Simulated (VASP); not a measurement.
Set up this calculation in VASP 6.6.1, as the native input.

```
Task                   : single point
Functional             : LDA
Potentials or basis    : VASP PAW LDA potentials, release 64 (Zn, O)
Cutoff                 : 600 eV
k mesh                 : 6 × 4 × 4
Occupations            : gaussian, width 0.1 eV
Spin                   : no spin polarisation
Dipole correction      : no
Further INCAR settings : ALGO = Normal; EDIFF = 1e-06; NBANDS = 46
```

The structure of ZnO lies in POSCAR:

```
ZnO
1.0
    3.1216633697      0.0000000000      0.0000000000
    0.0000000000      5.0843394294      0.0000000000
    0.0000000000      0.0000000000      5.6339897073
Zn O
4 4
Direct
    0.0000000000      0.0001974683      0.3333333333
    0.5000000000      0.0001974683      0.8333333333
    0.5000000000      0.5001974683      0.1666666667
    0.0000000000      0.5001974683      0.6666666667
    0.0000000000      0.6218025317      0.3333333333
    0.5000000000      0.6218025317      0.8333333333
    0.5000000000      0.1218025317      0.1666666667
    0.0000000000      0.1218025317      0.6666666667
```

These files were run (other wordings do the same):

INCAR

```
SYSTEM = ZnO
PREC = Accurate
ENCUT = 600
EDIFF = 1E-6
ISMEAR = 0
SIGMA = 0.1
LREAL = .FALSE.
LASPH = .TRUE.
NELM = 120
ALGO = Normal
ISIF = 2
LWAVE = .FALSE.
LCHARG = .FALSE.
GGA = CA
NBANDS = 46
GGA_COMPAT = .FALSE.
```

KPOINTS

```
regular mesh
0
G
  6 4 4
  0 0 0
```

Potentials or basis: VASP PAW LDA potentials, release 64 (Zn, O).

The run is started by

```console
$ cat potpaw_LDA.64/Zn/POTCAR potpaw_LDA.64/O/POTCAR > POTCAR
$ mpirun -np 1 vasp_std > vasp.out
```

It gave:

```
Pressure               : 3.6 GPa
Largest force          : 0.400 eV/Å
Band gap on the k mesh : 0.78 eV
```

Caveat: the stress differs along the axes, from -2 to 7 GPa; semilocal functionals underestimate gaps, and a narrow one can read as zero.

Wall time 2.9 min on 1 thread of Oxide Virtual Turin-like Processor, with other jobs on the host, peak memory 0.23 GiB.
